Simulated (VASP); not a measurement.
Input of a VASP 6.6.1 run:

POSCAR

```
Hf32CO64
1.0
   10.5886410500      0.0000000000      0.0000000000
    5.2943205200     10.1394069600      0.0000000000
    0.0000000000      0.0000000000     10.2034546700
Hf O C
32 64 1
Direct
    0.1968396200      0.6318659200      0.1208372700
    0.4408076700      0.1542168600      0.1082384300
    0.1709457100      0.1322595600      0.3719927100
    0.4170430700      0.6335377600      0.3711996300
    0.0765706600      0.3708203200      0.1196177500
    0.3248799600      0.8589678300      0.1150502700
    0.0509473000      0.8674188000      0.3721176800
    0.3005403300      0.3657627400      0.3712093100
    0.1984435900      0.6348489700      0.6197385900
    0.4521965500      0.1322653500      0.6248754300
    0.1642684600      0.1336251000      0.8684787300
    0.4176467800      0.6308974600      0.8704447200
    0.0813876600      0.3667264700      0.6206917600
    0.3311141200      0.8658797000      0.6262447600
    0.0470032800      0.8678771100      0.8708833000
    0.2955294800      0.3716364000      0.8659854500
    0.6938648000      0.6398984600      0.1266036600
    0.9496205000      0.1340278200      0.1222476900
    0.6647880100      0.1326719300      0.3705402600
    0.9186793100      0.6319541100      0.3735851600
    0.5839207300      0.3699075700      0.1238890000
    0.8334401100      0.8675130500      0.1240373900
    0.5604406500      0.8564319800      0.3996582800
    0.8002418000      0.3666342700      0.3722792600
    0.7017065000      0.6295411900      0.6293932200
    0.9487285500      0.1341541400      0.6199436900
    0.6680819200      0.1354940400      0.8717463700
    0.9117628400      0.6376042800      0.8747733900
    0.5819558700      0.3660165200      0.6205189000
    0.8309514200      0.8709247000      0.6221309200
    0.5446714800      0.8704558100      0.8746459800
    0.7999621200      0.3682592100      0.8732684100
    0.1744175500      0.0323729600      0.1920708700
    0.4147828300      0.5397980100      0.1884992400
    0.0510110700      0.0351983900      0.4404271600
    0.2992104300      0.5348722800      0.4410664000
   -0.0013604200      0.7308382600      0.2473715400
    0.2408275800      0.2388287100      0.2431823800
    0.0203043300      0.7321379600      0.4964968200
    0.2731401100      0.2281359800      0.4942953400
    0.2500605100      0.7701925800      0.4953253300
    0.4999771200      0.2670912400      0.4958349600
    0.2281352200      0.7679678900      0.2446570100
    0.4808087800      0.2771587900      0.2470010400
    0.1995872700      0.4662212700      0.1917197100
    0.4539230300      0.9630764400      0.1234521400
    0.0847604600      0.4650519500      0.4437193500
    0.3373157600      0.9645713300      0.4471776000
    0.1636725600      0.0360026000      0.6893968700
    0.4154511900      0.5346503700      0.6911430200
    0.0474507400      0.0346247000      0.9436221800
    0.2966600600      0.5356422400      0.9404682000
   -0.0044939600      0.7331015700      0.7467302600
    0.2469256300      0.2320569000      0.7434607000
    0.0155119800      0.7326010000      0.9970379800
    0.2615334400      0.2367456500      0.9899974300
    0.2454445100      0.7670585700      0.9935242100
    0.5003249800      0.2773206200      0.9943759600
    0.2285179600      0.7692444700      0.7455093900
    0.4791227000      0.2721285300      0.7453343600
    0.1983696600      0.4672484200      0.6899365200
    0.4528462800      0.9623461500      0.6904105000
    0.0807863400      0.4703905100      0.9424582600
    0.3254685600      0.9582097000      0.9258272600
    0.6662677800      0.0358878700      0.1892504200
    0.9129588800      0.5367609600      0.1948860100
    0.5685380500      0.0235783100      0.4636854600
    0.8007502600      0.5321675200      0.4469776400
    0.4917337900      0.7447410300      0.2508465100
    0.7502405400      0.2308018600      0.2466387900
    0.5192274700      0.7196934200      0.5050541100
    0.7687933600      0.2309625100      0.4960938100
    0.7598246600      0.7596120000      0.5069654100
    1.0021724100      0.2680460300      0.4959435700
    0.7283831600      0.7696981100      0.2567880800
    0.9793924200      0.2683038800      0.2462423000
    0.6969123500      0.4708303800      0.1965550900
    0.9524297000      0.9656365000      0.1924429800
    0.5828058400      0.4633815300      0.4402742400
    0.8366355000      0.9660471900      0.4416614100
    0.6690938500      0.0364699300      0.6971130000
    0.9160925700      0.5315441700      0.6988457100
    0.5425594600      0.0451322000      0.9290655500
    0.7972487600      0.5367746900      0.9473062300
    0.4993798700      0.7307645100      0.7504015000
    0.7492611300      0.2319965000      0.7464041700
    0.5154353900      0.7272961700      0.9986943500
    0.7702631500      0.2333299200      0.9985135300
    0.7436495000      0.7740607000      1.0032535300
    0.9987600700      0.2696738200      0.9959932900
    0.7272998700      0.7695610400      0.7527056900
    0.9787812800      0.2686397300      0.7459980500
    0.6991131200      0.4641503300      0.6943300100
    0.9509135200      0.9664084500      0.6924543600
    0.5842462600      0.4657938500      0.9421215000
    0.8324897100      0.9670365600      0.9446857800
    0.4772215200     -0.0036306800      0.2394719800
```

The input INCAR.step1:

```
PREC     = Accurate       # precision mode
ENCUT    = 580            # plane-wave cutoff, eV
ISMEAR   = -1             # smearing method
SIGMA    = 0.01           # smearing width, eV
LREAL    = Auto         
LASPH    = T              # aspherical terms in the spheres
NELM     = 120            # most SCF steps
NBANDS   = 408            # bands
GGA      = PE             # functional
ALGO     = Normal         # electronic algorithm
EDIFF    = 1E-5           # SCF threshold, eV
LWAVE    = T              # write WAVECAR
LCHARG   = F              # write CHGCAR
GGA_COMPAT= F            
NCORE    = 4
```

File INCAR.step2:

```
PREC     = Accurate       # precision mode
ENCUT    = 580            # plane-wave cutoff, eV
EDIFF    = 1E-6           # SCF threshold, eV
ISMEAR   = -1             # smearing method
SIGMA    = 0.01           # smearing width, eV
LREAL    = Auto         
LASPH    = T              # aspherical terms in the spheres
NELM     = 120            # most SCF steps
ALGO     = Normal         # electronic algorithm
ISIF     = 2              # what is computed and relaxed
LWAVE    = F              # write WAVECAR
LCHARG   = T              # write CHGCAR
METAGGA  = R2SCAN         # meta-GGA
LMIXTAU  = T            
LELF     = T              # ELF
LVHAR    = T            
NBANDS   = 408            # bands
ISTART   = 1            
GGA_COMPAT= F            
NCORE    = 4
```

File KPOINTS:

```
regular mesh
0
Gamma
  1 1 1
```

Potentials or basis: VASP PAW PBE potentials, release 64 (Hf_pv, O, C).

Run with:

```sh
$ cat potpaw_PBE.64/Hf_pv/POTCAR potpaw_PBE.64/O/POTCAR potpaw_PBE.64/C/POTCAR > POTCAR
$ cp INCAR.step1 INCAR
$ mpirun -np 4 vasp_gam > vasp.out
$ cp INCAR.step2 INCAR
$ mpirun -np 4 vasp_gam > vasp.out
```

Problem. Estimate the largest force.

Solution. 0.215 eV/Å.

Problem. What does it give for the band gap on the k mesh?

Solution. 1.90 eV.

Problem. Predict the pressure.

Solution. -7.5 GPa.

Forces in eV/Å, atoms in the order of the input:
```
Hf   0.068 -0.031 -0.078
Hf  -0.002 -0.149 -0.082
Hf  -0.104  0.005 -0.026
Hf  -0.081 -0.039 -0.023
Hf   0.070  0.005 -0.057
Hf   0.084  0.002 -0.119
Hf  -0.073  0.042 -0.066
Hf  -0.062  0.049 -0.069
Hf   0.058 -0.035 -0.092
Hf   0.110 -0.082 -0.113
Hf  -0.074 -0.063 -0.107
Hf  -0.035 -0.036 -0.071
Hf   0.060  0.035 -0.062
Hf   0.042  0.050 -0.053
Hf  -0.061  0.033 -0.071
Hf  -0.064  0.072 -0.100
Hf   0.071 -0.043 -0.100
Hf   0.010  0.001 -0.096
Hf  -0.014 -0.038 -0.036
Hf  -0.065 -0.029 -0.067
Hf   0.044  0.040 -0.087
Hf   0.072  0.083 -0.100
Hf   0.003  0.006  0.013
Hf  -0.074  0.028 -0.071
Hf   0.058 -0.072 -0.058
Hf   0.078 -0.031 -0.068
Hf  -0.101 -0.077 -0.134
Hf  -0.048 -0.061 -0.097
Hf   0.058  0.028 -0.063
Hf   0.071  0.044 -0.065
Hf  -0.091  0.076 -0.073
Hf  -0.084  0.016 -0.079
O   -0.014 -0.078  0.028
O   -0.021 -0.058  0.031
O    0.020 -0.051  0.007
O    0.028 -0.034  0.013
O   -0.064  0.082  0.049
O   -0.069  0.112  0.057
O    0.087  0.066  0.064
O    0.042  0.081  0.017
O    0.038 -0.092  0.061
O    0.068 -0.079  0.057
O   -0.035 -0.057  0.024
O   -0.072 -0.074  0.029
O   -0.005  0.078 -0.003
O   -0.146  0.017 -0.157
O    0.010  0.045  0.019
O    0.017  0.024  0.038
O   -0.028 -0.046  0.029
O   -0.023 -0.037  0.026
O    0.017 -0.040  0.019
O    0.016 -0.056 -0.004
O   -0.057  0.110  0.075
O   -0.058  0.097  0.054
O    0.036  0.076  0.067
O    0.135  0.071  0.091
O    0.087 -0.039  0.120
O   -0.011 -0.142  0.136
O   -0.043 -0.075  0.034
O   -0.064 -0.075  0.042
O   -0.004  0.029  0.043
O   -0.032  0.045  0.022
O   -0.001  0.052  0.019
O    0.077  0.101 -0.010
O    0.094 -0.093  0.026
O   -0.002 -0.042  0.018
O   -0.023  0.019  0.060
O    0.009 -0.057 -0.004
O   -0.085 -0.001  0.027
O   -0.046  0.103  0.055
O    0.129  0.144  0.030
O    0.078  0.091  0.081
O   -0.021 -0.016  0.025
O    0.063 -0.074  0.080
O   -0.036 -0.133  0.063
O   -0.082 -0.081  0.039
O   -0.030  0.035  0.006
O   -0.010  0.041  0.019
O    0.029  0.047  0.016
O    0.025  0.021  0.011
O   -0.001 -0.045  0.018
O   -0.048 -0.012 -0.009
O    0.082 -0.016  0.006
O    0.033 -0.032 -0.006
O   -0.080  0.066  0.072
O   -0.073  0.070  0.074
O    0.011  0.086  0.090
O    0.068  0.083  0.059
O    0.055 -0.094  0.084
O    0.051 -0.060  0.065
O   -0.058 -0.117  0.091
O   -0.046 -0.091  0.066
O    0.008  0.072  0.017
O   -0.038  0.036  0.018
O    0.023  0.045  0.010
O    0.033  0.034 -0.001
C    0.034  0.092  0.067
```

Caveat: the k points lie up to 0.67 Å⁻¹ apart; the PAW data sets were made with another functional, which shifts forces and pressure a little; spin-orbit coupling is left out, which moves the levels of the heavy elements.

Timing: the r2SCAN single point behind this (97 atoms in its input) took 12 min (wall time) on 4 MPI ranks of AMD EPYC 7R13 (Zen 3). The host was shared, so the time is rough.
